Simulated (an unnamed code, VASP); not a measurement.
## Two plane-wave programs on BaTiO3

Contents of POSCAR:

```
BaTiO3
1.0
    3.9723167996      0.0000000000      0.0000000000
    0.0000000000      3.9723167996      0.0000000000
    0.0000000000      0.0000000000      4.1123825565
Ba Ti O
1 1 3
Direct
    0.0000000000      0.0000000000      0.9804525029
    0.5000000000      0.5000000000      0.4745255192
    0.5000000000      0.5000000000      0.0315737038
    0.5000000000      0.0000000000      0.5146449361
    0.0000000000      0.5000000000      0.5146449361
```

INCAR.step1

```
SYSTEM = BaTiO3
PREC = Accurate
ENCUT = 520
ISMEAR = 0
SIGMA = 0.05
LREAL = .FALSE.
LASPH = .TRUE.
NELM = 60
NBANDS = 28
GGA = PE
ALGO = Normal
EDIFF = 1E-4
LWAVE = .TRUE.
LCHARG = .FALSE.
```

File INCAR.step2:

```
SYSTEM = BaTiO3
PREC = Accurate
ENCUT = 520
EDIFF = 1E-6
ISMEAR = 0
SIGMA = 0.05
LREAL = .FALSE.
LASPH = .TRUE.
NELM = 60
ALGO = Normal
ISIF = 2
LWAVE = .FALSE.
LCHARG = .TRUE.
METAGGA = R2SCAN
LMIXTAU = .TRUE.
LELF = .TRUE.
LVHAR = .TRUE.
NBANDS = 28
ISTART = 1
```

File KPOINTS:

```
Automatic mesh
0
G
  8 8 8
  0 0 0
```

Input for the unnamed code:

```yaml
crystal:
  lattice:
    - [3.9723167996, 0.0, 0.0]
    - [0.0, 3.9723167996, 0.0]
    - [0.0, 0.0, 4.1123825565]
  atoms:
    - { symbol: Ba, position: [0.0, 0.0, 0.9804525029] }
    - { symbol: Ti, position: [0.5, 0.5, 0.4745255192] }
    - { symbol: O, position: [0.5, 0.5, 0.0315737038] }
    - { symbol: O, position: [0.5, 0.0, 0.5146449361] }
    - { symbol: O, position: [0.0, 0.5, 0.5146449361] }
basis:
  ecutwfc: 500
kpoints:
  mp_grid: { grid: [8, 8, 8] }
hamiltonian:
  xc: r2scan
scf:
  occupations: { method: gaussian, width: 0.05 }
output:
  forces: true
  stress: true
  eigenvalues: true
  write_density: true
  write_potential: true
  elf: true
  volumetric_format: npy
```

Change from the starting cell: all Ba atoms moved -0.050 Å, as atom 1 along Cartesian [0 0 1].

Alike in both runs: task single point; functional r2SCAN; k mesh 8 × 8 × 8; occupations gaussian, width 0.05 eV; no spin polarisation.

|  | VASP | unnamed code |
| --- | --- | --- |
| version | VASP 6.6.1 | unnamed code |
| potentials or method | VASP PAW PBE potentials, release 64 (Ba_sv, Ti_sv, O) | scalar-relativistic, plane waves, PAW |
| plane-wave cutoff (eV) | 520 | 500 |
| valence electrons in the cell | 40 | 40 |

```tsv
	VASP	unnamed code	unnamed code less VASP
gap on the k mesh at the Fermi level (eV)	2.24	2.26	+0.020
least direct gap on the mesh (eV)	2.73	2.71	-0.011
pressure (GPa)	2.1	0.2	-1.94
traceless stress, the component that is largest in VASP (GPa)	0.24	0.12	-0.121
rms of the force components (eV/Å)	0.112	0.097	-0.0143
```

VASP's potentials were made for PBE, not for r2SCAN. Atom by atom the forces differ by 0.062 eV/Å (rms over components).

Neither program's run includes spin-orbit coupling.

Time and hardware:

|  | unnamed code | VASP |
| --- | --- | --- |
| wall time | 60 s | not given |
| run on | 1 thread | 1 core |
| processor | Intel Xeon at 2.5 GHz (Skylake/Cascade Lake) | Intel Xeon Platinum 8488C (Sapphire Rapids) |
| launch command | `dft run input.yaml --threads 1 --pin off --max-ram 2560MiB --backend cpu --events-out ev --progress --plain --runs-dir out` | `mpirun -np 1 vasp_std > vasp.out` |

Each run was timed once on a shared host, so it is rough. A time includes anything else that the run computed. The unnamed code was a development build. These times show the scale of the cost.
